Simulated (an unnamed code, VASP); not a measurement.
**One calculation of LiSb2, two programs**

File INCAR:

```
SYSTEM = LiSb2
ALGO = Normal
EDIFF = 1E-6
EDIFFG = -0.01
ENCUT = 600
GGA = PE
IBRION = 2
ISIF = 3
ISMEAR = 0
LASPH = .TRUE.
LCHARG = .FALSE.
LREAL = .FALSE.
LWAVE = .FALSE.
NELM = 100
NSW = 60
PREC = Accurate
SIGMA = 0.1229
```

The input KPOINTS:

```
k-points
0
G
  4 4 4
  0 0 0
```

Contents of POSCAR:

```
LiSb2
1.0
    0.0000000000      2.7643230000      4.7229800000
    0.0000000000     -2.7643230000      4.7229800000
    4.8713630000      2.7643230000      0.0000000000
Li Sb
2 4
Direct
    0.0000000000      0.0000000000      0.0000000000
    0.2500000000      0.2500000000      0.5000000000
    0.6670000000      0.3330000000      0.6660000000
    0.3330000000      0.6670000000      0.3340000000
    0.5830000000      0.9170000000      0.8340000000
    0.9170000000      0.5830000000      0.1660000000
```

Input for the unnamed code:

```yaml
crystal:
  lattice:
    - [0.0, 2.764323, 4.72298]
    - [0.0, -2.764323, 4.72298]
    - [4.871363, 2.764323, 0.0]
  atoms:
    - { symbol: Li, position: [0.0, 0.0, 0.0] }
    - { symbol: Li, position: [0.25, 0.25, 0.5] }
    - { symbol: Sb, position: [0.667, 0.333, 0.666] }
    - { symbol: Sb, position: [0.333, 0.667, 0.334] }
    - { symbol: Sb, position: [0.583, 0.917, 0.834] }
    - { symbol: Sb, position: [0.917, 0.583, 0.166] }
  symmetry: { tolerance: 0.0003 }
kpoints:
  mp_grid: { grid: [4, 4, 4], shift: [0, 0, 0] }
magnetization:
  spin_polarized: false
scf:
  occupations: { method: gaussian, width: 0.1229 }
hamiltonian:
  pseudopotentials: { kind: paw }
  xc: pbe
basis:
  ecutwfc: 420
output:
  forces: true
  stress: true
  eigenvalues: true
  write_density: true
  write_potential: true
  elf: true
  volumetric_format: npy
relax:
  max_steps: 40
  cell: {}
```

Alike in both runs: task relaxation of cell and atoms; functional PBE; k mesh 4 × 4 × 4; occupations gaussian, width 0.1229 eV; no spin polarisation.

|  | VASP | unnamed code |
| --- | --- | --- |
| version | VASP 6.6.1 | unnamed code |
| potentials or method | VASP PAW PBE potentials, release 64 (Li_sv, Sb), cutoff 600 eV | PAW plane waves |
| valence electrons in the cell | 26 | 66 |

|  | VASP | unnamed code | unnamed code less VASP |
| --- | --- | --- | --- |
| gap on the k mesh at the Fermi level, each at its own relaxed structure (eV) | none | none | - |
| relaxed volume (Å³/atom) | 24.74 | 24.76 | +0.022 |
| relaxed cell length with the largest relative difference (Å) | 5.732 | 5.737 | +0.0058 |

A gap of «none» marks a metal or a gap that the smearing closes. VASP's potentials hold 26 valence electrons a cell and the unnamed code's 66, so a difference there can come from the potentials and not from the codes.

The k mesh is coarse, so the values compare programs but aren't converged. Spin-orbit coupling is off throughout. Noted on VASP's run: the cutoff is short for stress, so the pressure is rough; the volume moved by over 15 %.

Time and hardware:

- unnamed code: 55 s of wall time on 1 thread of an Arm Neoverse V1, started by `dft run input.yaml --threads 1 --pin off --max-ram 2560MiB --backend cpu --events-out ev --progress --plain --runs-dir out`.

Each time is that of a single run on a host shared with other jobs, which can slow it. The unnamed code's time covers its whole relaxation, of 8 steps. The unnamed code was a development build.
